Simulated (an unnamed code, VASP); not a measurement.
**Zn: VASP beside the unnamed code**

The input POSCAR:

```
Zn
1.0
   -1.5460054909      1.5460054909      1.5460054909
    1.5460054909     -1.5460054909      1.5460054909
    1.5460054909      1.5460054909     -1.5460054909
Zn
1
Direct
    0.0000000000      0.0000000000      0.0000000000
```

Contents of INCAR.step1:

```
ALGO = Normal
EDIFF = 1E-5
ENCUT = 550
GGA = PE
GGA_COMPAT = F
ISMEAR = 0
LASPH = T
LCHARG = F
LREAL = F
LWAVE = T
NBANDS = 12
NELM = 120
PREC = Accurate
SIGMA = 0.05
```

The input INCAR.step2:

```
ALGO = Normal
EDIFF = 1E-6
ENCUT = 550
GGA_COMPAT = F
ISIF = 2
ISMEAR = 0
ISTART = 1
LASPH = T
LCHARG = T
LELF = T
LMIXTAU = T
LREAL = F
LVHAR = T
LWAVE = F
METAGGA = R2SCAN
NBANDS = 12
NELM = 120
PREC = Accurate
SIGMA = 0.05
```

KPOINTS

```
k-points
0
Gamma
  18 18 18
```

Input for the unnamed code:

```yaml
crystal:
  lattice:
    - [-1.5460054909, 1.5460054909, 1.5460054909]
    - [1.5460054909, -1.5460054909, 1.5460054909]
    - [1.5460054909, 1.5460054909, -1.5460054909]
  atoms:
    - { symbol: Zn, position: [0.0, 0.0, 0.0] }
basis:
  ecutwfc: 600
  ecutrho_ratio: 5
kpoints:
  mp_grid: { grid: [18, 18, 18] }
hamiltonian:
  xc: r2scan
scf:
  occupations: { method: gaussian, width: 0.05 }
output:
  forces: true
  stress: true
  eigenvalues: true
```

Alike in both runs: task single point; functional r2SCAN; k mesh 18 × 18 × 18; occupations gaussian, width 0.05 eV; no spin polarisation.

```csv
,VASP,unnamed code
version,VASP 6.6.1,unnamed code
potentials or method,"VASP PAW PBE potentials, release 64 (Zn)","scalar-relativistic, plane waves, PAW"
plane-wave cutoff (eV),550,600
valence electrons in the cell,12,12
```

VASP gave:

```
pressure (GPa) : -1.3
```

Task: Which values does the unnamed code return?

Result: Pressure (GPa): -1.8.

VASP's potentials were made for PBE, not for r2SCAN. With one functional, cell and mesh, what is left measures potentials, basis and numerics.
